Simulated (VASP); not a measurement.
# InGa3P4 (Amm2) in VASP: further runs

Runs on InGa3P4. Level: PBE. Tasks: single point.

Program: VASP 6.6.1. These are calculated values, not measurements. Logs are shortened: lines on timing, memory, paths and dates and some standing lists are left out, and cuts for length are marked.

### 1 The cell of the first run

It takes space group Amm2 (No. 38, orthorhombic). The conventional cell has a = 3.933 Å, b = 7.878 Å, c = 11.152 Å, α = 90.00°, β = 90.00°, γ = 90.00°. Ga (site symmetry mm2) has 4 P at 2.38 to 2.41 Å within 3.1 Å. Ga (site symmetry m) has 4 P at 2.34 to 2.41 Å within 3.1 Å. In (site symmetry mm2) has 4 P at 2.49 to 2.51 Å within 3.3 Å. Within 3.2 Å of P (site symmetry mm2) lie 4 Ga at 2.41 Å. P (site symmetry m) has 3 Ga at 2.38 Å and 1 In at 2.51 Å within 3.1 Å. P (site symmetry mm2) has 2 Ga at 2.34 Å and 2 In at 2.49 Å within 3.1 Å.

### 2 Single point, PBE

Contents of INCAR:

```
PREC = Accurate ; ENCUT = 520
EDIFF = 1E-6 ; ISMEAR = 0
SIGMA = 0.01 ; LREAL = False
LASPH = True ; NELM = 100
ALGO = Normal ; ISIF = 2
LWAVE = False ; LCHARG = False
GGA = PE ; NBANDS = 46
```

Contents of KPOINTS:

```
Automatic mesh
0
Gamma
  6 4 4
```

Contents of POSCAR:

```
InGa3P4
1.0
    3.9325968412      0.0000000000      0.0000000000
    0.0000000000      3.9388578899      5.5760865110
    0.0000000000     -3.9388578899      5.5760865110
Ga In P
3 1 4
Direct
    0.0000000000     -0.0003388215     -0.0003388215
    0.5000000000     -0.0000911061      0.5003205666
    0.5000000000      0.5003205666     -0.0000911061
    0.0000000000      0.4993371685      0.4993371685
    0.5000000000      0.1250709927      0.1250709927
    0.0000000000      0.1096614010      0.6300475672
    0.0000000000      0.6300475672      0.1096614010
    0.5000000000      0.6359922317      0.6359922317
```

Potentials or basis: VASP PAW PBE potentials, release 64 (Ga_d, In_d, P).

The run is started by

```bash
$ cat potpaw_PBE.64/Ga_d/POTCAR potpaw_PBE.64/In_d/POTCAR potpaw_PBE.64/P/POTCAR > POTCAR
$ mpirun -np 1 vasp_std > vasp.out
```

OUTCAR:

```text
PREC = Accurate
   ENCUT = 520
   EDIFF = 1E-6
   ISMEAR = 0
   LREAL = False
   LASPH = True
   NELM = 100
   ISIF = 2
   GGA = PE

 ion  position               nearest neighbor table
   1  0.000  1.000  1.000-   6 2.38   7 2.38   5 2.41   5 2.41
   2  0.500  1.000  0.500-   8 2.34   6 2.38   6 2.38   5 2.41
   3  0.500  0.500  1.000-   8 2.34   7 2.38   7 2.38   5 2.41
   4  0.000  0.499  0.499-   8 2.49   8 2.49   6 2.51   7 2.51
   5  0.500  0.125  0.125-   1 2.41   1 2.41   3 2.41   2 2.41
   6  0.000  0.110  0.630-   2 2.38   2 2.38   1 2.38   4 2.51
   7  0.000  0.630  0.110-   3 2.38   3 2.38   1 2.38   4 2.51
   8  0.500  0.636  0.636-   2 2.34   3 2.34   4 2.49   4 2.49

  LATTYP: Found a base centered orthorhombic cell.
 ALAT       =     7.8777157798
 B/A-ratio  =     1.4156607491
 C/A-ratio  =     0.4992052203

  Lattice vectors:

 A1 = (   0.0000000000,   3.9388578899,  -5.5760865110)
 A2 = (   0.0000000000,   3.9388578899,   5.5760865110)
 A3 = (   3.9325968412,   0.0000000000,   0.0000000000)

Analysis of symmetry for initial positions (statically):
=====================================================================
 Subroutine PRICEL returns:
 Original cell was already a primitive cell.

 Routine SETGRP: Setting up the symmetry group for a
 base centered orthorhombic supercell.

 Subroutine GETGRP returns: Found  4 space group operations
 (whereof  4 operations were pure point group operations)
 out of a pool of  8 trial point group operations.

The static configuration has the point symmetry C_2v.

Analysis of symmetry for dynamics (positions and initial velocities):
=====================================================================
 Subroutine PRICEL returns:
 Original cell was already a primitive cell.

 Routine SETGRP: Setting up the symmetry group for a
 base centered orthorhombic supercell.

 Subroutine GETGRP returns: Found  4 space group operations
 (whereof  4 operations were pure point group operations)
 out of a pool of  8 trial point group operations.

The dynamic configuration has the point symmetry C_2v.

 Subroutine INISYM returns: Found  4 space group operations
 (whereof  4 operations are pure point group operations),
 and found     1 'primitive' translations
[... 107 lines left out ...]
   EDIFF  = 0.1E-05   stopping-criterion for ELM
   LREAL  =      F    real-space projection
   EDIFFG = 0.1E-04   stopping-criterion for IOM
   NSW    =      0    number of steps for IOM
   IBRION =     -1    ionic relax: 0-MD 1-quasi-New 2-CG
   NFREE  =      0    steps in history (QN), initial steepest desc. (CG)
   ISIF   =      2    stress and relaxation
   ISYM   =      2    0-nonsym 1-usesym 2-fastsym
   POTIM  = 0.5000    time-step for ionic-motion
   TEBEG  =    0.0;   TEEND  =   0.0 temperature during run
   PSTRESS=    0.0 pullay stress
   NELECT =      72.0000    total number of electrons
   NUPDOWN=      -1.0000    fix difference up-down
   EMIN   =  10.00;   EMAX   =-10.00  energy-range for DOS
   EFERMI =   0.00;   METHOD = LEGACY
   ISMEAR =     0;   SIGMA  =   0.01  broadening in eV -4-tet -1-fermi 0-gaus
   EFERMI_NEDOS =   21; number of points for ismear=-14 and -15
   IALGO  =     38    algorithm
   IMIX   =      4    mixing-type and parameters
     AMIX     =   0.40;   BMIX     =  1.00
     AMIX_MAG =   1.60;   BMIX_MAG =  1.00
  volume/ion in A,a.u.               =      21.59       145.72
  Fermi-wavevector in a.u.,A,eV,Ry     =   1.222876  2.310901 20.346517  1.495427
  Thomas-Fermi vector in A             =   2.358008
   LORBIT       =      0    0 simple, 1 ext, 2 COOP (PROOUT), +10 PAW based schemes
   GGA     = PE    functional components
   LHFCALC =     F    Hartree Fock is set to
   AEXX    =    0.0000 exact exchange contribution
   IVDW    =     0    specifies the selected vdW correction
   LEPSILON=     F    determine dielectric tensor
   LRPA    =     F    only Hartree local field effects (RPA)
 non-spin polarized calculation
 Gauss-broadening in eV      SIGMA  =   0.01
  energy-cutoff  :      520.00
  volume of cell :      172.75
 maximum number of plane-waves:      4701
 NGX is ok and might be reduce to    30
   NGX = 15   NGY = 25   NGZ = 25

 number of electron      72.0000019 magnetization

 Free energy of the ion-electron system (eV)
  ---------------------------------------------------
  ext. energy  EPLUGINS =         0.00000000
  ---------------------------------------------------
  free energy    TOTEN  =       -35.53342281 eV

  energy without entropy =      -35.53342281  energy(sigma->0) =      -35.53342281

 E-fermi :   4.9358     XC(G=0):  -9.6549

 val. band max:        4.8551013649   @ k =   0.0000   0.0000   0.0000
 cond. band min:       5.9072686045   @ k =   0.0000   0.0000   0.0000
 fundamental gap:      1.0521672396
 Fermi energy:         4.9358418176

 k-point     1 :       0.0000    0.0000    0.0000
  band No.  band energies     occupation
      1      -9.9124      2.00000
      2      -9.8878      2.00000
      3      -9.8785      2.00000
      4      -9.8237      2.00000
      5      -9.8140      2.00000
      6      -9.8047      2.00000
[... 1165 lines left out ...]
     45      10.8416      0.00000
     46      10.9242      0.00000

 [... further k-points ...]

------------------------ aborting loop because EDIFF is reached ----------------------------------------

  FORCE on cell =-STRESS in cart. coord.  units (eV):
  Direction    XX          YY          ZZ          XY          YZ          ZX
  --------------------------------------------------------------------------------------
  -------------------------------------------------------------------------------------
  Total        2.3480901      2.3308676      2.3084752      0.0000000      0.0000000      0.0000000
  in kB       21.7779050     21.6181708     21.4104881      0.0000000      0.0000000      0.0000000
  external PRESSURE =      21.6021880 kB  Pullay stress =       0.0000000 kB

 VOLUME and BASIS-vectors are now :
 -----------------------------------------------------------------------------
  energy-cutoff  :      520.00
  volume of cell :      172.75
      direct lattice vectors                 reciprocal lattice vectors
     3.932596841  0.000000000  0.000000000     0.254284901  0.000000000  0.000000000
     0.000000000  3.938857890  5.576086511     0.000000000  0.126940350  0.089668623
     0.000000000 -3.938857890  5.576086511     0.000000000 -0.126940350  0.089668623

 POSITION                                       TOTAL-FORCE (eV/Angst)
 -----------------------------------------------------------------------------------
      0.00000      0.00000     11.14839         0.000000     -0.000000      0.025602
      1.96630      1.96781      8.36541         0.000000      0.037915     -0.001311
      1.96630     -1.96781      8.36541         0.000000     -0.037915     -0.001311
      0.00000      0.00000      5.56869         0.000000     -0.000000     -0.017574
      1.96630      0.00000      1.39481         0.000000     -0.000000      0.001098
      0.00000     -2.04973      4.12468         0.000000      0.004761      0.003587
      0.00000      2.04973      4.12468         0.000000     -0.004761      0.003587
      1.96630      0.00000      7.09270         0.000000     -0.000000     -0.013679
 -----------------------------------------------------------------------------------
    total drift:                                0.000000      0.000000     -0.000106

  FREE ENERGIE OF THE ION-ELECTRON SYSTEM (eV)
  ---------------------------------------------------
  free  energy   TOTEN  =       -35.5334228063 eV

  energy  without entropy=      -35.5334228063  energy(sigma->0) =      -35.53342281
```

stdout:

```text
POSCAR found type information on POSCAR GaInP
 POSCAR found :  3 types and       8 ions
 scaLAPACK will be used
 LDA part: xc-table for (Slater+PW92), standard interpolation
 POSCAR, INCAR and KPOINTS ok, starting setup
 FFT: planning ... GRIDC
 FFT: planning ... GRID_SOFT
 FFT: planning ... GRID
 WAVECAR not read
 entering main loop
```

It took 5.5 min on 1 thread of Intel Xeon 8481C, shared host; peak memory 0.4 GiB.

Results:

```yaml
Free_energy: -35.5334 eV
Pressure: 2.2 GPa
Largest_force: 0.038 eV/Å
Band_gap_on_the_k_mesh: 1.05 eV
```

Forces on the atoms (eV/Å):
```
Ga   0.000  0.000  0.026
Ga   0.000  0.038 -0.001
Ga   0.000 -0.038 -0.001
In   0.000  0.000 -0.018
P    0.000  0.000  0.001
P    0.000  0.005  0.004
P    0.000 -0.005  0.004
P    0.000  0.000 -0.014
```

Levels at points of the mesh, in eV from the valence-band top:
```
           k point  band 33  band 34  band 35  band 36  band 37  band 38  band 39  band 40
(0.00, 0.00, 0.00)    -1.01    -0.11    -0.10     0.00     1.05     1.37     1.54     1.71
(0.50, 0.00, 0.00)    -3.34    -3.14    -1.42    -1.07     2.69     3.31     4.43     4.50
(0.00, 0.50, 0.00)    -0.89    -0.88    -0.57    -0.46     1.60     2.02     2.18     2.81
(0.50, 0.50, 0.00)    -2.19    -2.16    -1.97    -1.75     2.13     2.14     2.59     2.65
(0.00, 0.50, 0.50)    -1.64    -1.48    -1.41    -0.89     2.03     2.13     2.71     3.10
(0.50, 0.50, 0.50)    -1.37    -1.15    -1.10    -0.96     1.23     1.46     1.62     1.66
```

Caveat: spin-orbit coupling is left out, which moves the levels of the heavy elements. A k mesh can miss the band edges.

### 3 Single point, PBE

This run uses another cell than the first one, of 22.23 Å³/atom.

Contents of INCAR:

```
PREC = Accurate
ENCUT = 520
EDIFF = 1E-6
ISMEAR = 0
SIGMA = 0.01
LREAL = F
LASPH = T
NELM = 60
ALGO = Normal
ISIF = 2
LWAVE = F
LCHARG = F
GGA = PE
NBANDS = 46
```

Contents of KPOINTS:

```
regular mesh
0
Gamma
  6 4 4
```

Contents of POSCAR:

```
InGa3P4
1.0
    3.9724396312      0.0000000000      0.0000000000
    0.0000000000      3.9767100787      5.6281928350
    0.0000000000     -3.9767100787      5.6281928350
Ga In P
3 1 4
Direct
    0.0000000000     -0.0003174584     -0.0003174584
    0.5000000000     -0.0000952197      0.5003339615
    0.5000000000      0.5003339615     -0.0000952197
    0.0000000000      0.4994050850      0.4994050850
    0.5000000000      0.1250567402      0.1250567402
    0.0000000000      0.1099787435      0.6299117368
    0.0000000000      0.6299117368      0.1099787435
    0.5000000000      0.6357264111      0.6357264111
```

Potentials or basis: VASP PAW PBE potentials, release 64 (Ga_d, In_d, P).

The run is started by

```bash
$ cat potpaw_PBE.64/Ga_d/POTCAR potpaw_PBE.64/In_d/POTCAR potpaw_PBE.64/P/POTCAR > POTCAR
$ mpirun -np 1 vasp_std > vasp.out
```

Wall time 5.5 min (1 thread of Intel Xeon 8481C, shared host); peak memory 0.39 GiB.

It converged, with:

- Free energy: -35.5675 eV
- Pressure: 0.0 GPa
- Largest force: 0.005 eV/Å
- Band gap on the k mesh: 0.89 eV

Forces on the atoms (eV/Å):
```
Ga   0.000  0.000 -0.002
Ga   0.000 -0.003  0.000
Ga   0.000  0.003  0.000
In   0.000  0.000  0.001
P    0.000  0.000  0.001
P    0.000  0.004  0.003
P    0.000 -0.004  0.003
P    0.000  0.000 -0.005
```

Levels at points of the mesh, in eV from the valence-band top:
| k point | band 33 | band 34 | band 35 | band 36 | band 37 | band 38 | band 39 | band 40 |
| --- | --- | --- | --- | --- | --- | --- | --- | --- |
| (0.00, 0.00, 0.00) | -0.97 | -0.10 | -0.09 | 0.00 | 0.89 | 1.29 | 1.52 | 1.74 |
| (0.50, 0.00, 0.00) | -3.21 | -3.02 | -1.36 | -1.02 | 2.65 | 3.24 | 4.40 | 4.40 |
| (0.00, 0.50, 0.00) | -0.85 | -0.84 | -0.54 | -0.44 | 1.52 | 1.96 | 2.19 | 2.78 |
| (0.50, 0.50, 0.00) | -2.09 | -2.06 | -1.89 | -1.68 | 2.15 | 2.16 | 2.60 | 2.65 |
| (0.00, 0.50, 0.50) | -1.57 | -1.42 | -1.35 | -0.85 | 2.06 | 2.16 | 2.66 | 3.04 |
| (0.50, 0.50, 0.50) | -1.31 | -1.10 | -1.06 | -0.92 | 1.19 | 1.43 | 1.68 | 1.70 |

Caveat: spin-orbit coupling is left out, which moves the levels of the heavy elements. A k mesh can miss the band edges.
